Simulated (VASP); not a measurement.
Wanted: the native input for a VASP 6.6.1 run.

```
Task                   : relaxation of cell and atoms
Functional             : LDA
Potentials or basis    : VASP PAW LDA potentials, release 64 (Y_sv)
Cutoff                 : 500 eV
k mesh                 : 8 × 8 × 8
Occupations            : methfessel-paxton, width 0.05 eV
Spin                   : no spin polarisation
Dipole correction      : no
Further INCAR settings : ALGO = Normal; EDIFF = 1e-07; IBRION = 2; EDIFFG = -0.02; NSW = 80; ISIF = 3
```

The structure of Y lies in POSCAR:

```
Y
1.0
    0.0000000000      2.5450000000      2.5450000000
    2.5450000000      0.0000000000      2.5450000000
    2.5450000000      2.5450000000      0.0000000000
Y
1
Direct
    0.0000000000      0.0000000000      0.0000000000
```

This isn't the form of Y at room conditions, which is hcp.

One way to write it, as run:

INCAR

```
SYSTEM = Y
ALGO = Normal
EDIFF = 1E-7
EDIFFG = -0.02
ENCUT = 500
GGA = CA
GGA_COMPAT = .False.
IBRION = 2
ISIF = 3
ISMEAR = 1
LASPH = .True.
LCHARG = .False.
LREAL = .False.
LWAVE = .False.
NELM = 120
NELMIN = 4
NSW = 80
PREC = Accurate
SIGMA = 0.05
```

KPOINTS

```
k-points
0
Gamma
  8 8 8
  0 0 0
```

Potentials or basis: VASP PAW LDA potentials, release 64 (Y_sv).

Command:

```bash
$ cat potpaw_LDA.64/Y_sv/POTCAR > POTCAR
$ mpirun -np 1 vasp_std > vasp.out
```

It gave:

| Property | Result |
| --- | --- |
| Relaxed volume | 29.36 Å³/atom |
| Relaxed cell | a = 3.463 Å, b = 3.463 Å, c = 3.463 Å, α = 60.00°, β = 60.00°, γ = 60.00° |
| Space group after relaxing (to 0.1 Å) | Fm-3m (No. 225) |
| Energy gained by relaxing | 53.7 meV/atom |
| Ionic steps | 3 |
| Pressure after relaxing | 0.0 GPa |
| Band gap on the k mesh | zero (an odd number of electrons rules out a gap without spin polarisation) |

Wall time 69 s on 1 thread of Intel Xeon 8259CL (shared host), peak memory 0.14 GiB.
